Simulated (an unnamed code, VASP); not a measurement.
## ReGe2S4 in VASP and in the unnamed code

```
Re Ge S
1.0
     3.85080   -5.18477    0.00000
     3.85080    5.18477    0.00000
     0.00000    0.00000    3.60217
Re Ge S
1 2 4
Direct
  0.00000 0.00000 0.00000
  0.50000 0.00000 0.50000
  0.00000 0.50000 0.50000
  0.23606 0.76394 0.00000
  0.76394 0.23606 0.00000
  0.21555 0.21555 0.50000
  0.78445 0.78445 0.50000
```

Change from the starting cell: species swapped into the Ca2SnS4 type (Cmmm, No. 65).

Alike in both runs: functional PBE; k mesh 2 × 2 × 3; occupations gaussian, width 0.15 eV; collinear spin.

The unnamed code relaxed the structure, and its values are those at the end. VASP's run is a single point on that final structure, the one shown.

```csv
,VASP,unnamed code
version,VASP 6.6.1,unnamed code
potentials or method,"VASP PAW PBE potentials, release 64 (Re_sv_GW, Ge_d, S)","scalar-relativistic, plane waves, PAW"
plane-wave cutoff (eV),560,420
valence electrons in the cell,67,67
```

VASP gave:

* gap on the k mesh at the Fermi level (eV): none
* pressure (GPa): -0.2
* rms of the force components (eV/Å): 0.006
* net moment per atom (μB): 0.31
* size of the moment on the site where the two differ most (μB): 1.48

Question: Estimate the unnamed code's values.

Answer: gap on the k mesh at the Fermi level (eV): none; pressure (GPa): 0.0; rms of the force components (eV/Å): 0.005; net moment per atom (μB): 0.31; size of the moment on the site where the two differ most (μB): 1.31.

Site moments also hang on the region over which each program counts them. A gap of «none» marks a metal or a gap that the smearing closes. With one functional, cell and mesh, what is left measures potentials, basis and numerics.

The k mesh is coarse, so the values compare programs but aren't converged. Neither program's run includes spin-orbit coupling.

Run times:

|  | VASP | unnamed code |
| --- | --- | --- |
| wall time | not given | 19 s |
| run on | 1 core | 1 thread |
| processor | Intel Xeon 6975P-C (Granite Rapids) | Intel Xeon 6975P-C (Granite Rapids) |
| launch command | `mpirun -np 1 vasp_std > vasp.out` | `dft run input.yaml --threads 1 --pin off --max-ram 2560MiB --backend cpu --events-out ev --progress --plain --runs-dir out` |

Each run was timed once on a shared host, so it is rough. The unnamed code's time covers its whole relaxation, of 5 steps. The unnamed code was a development build. These times show the scale of the cost.
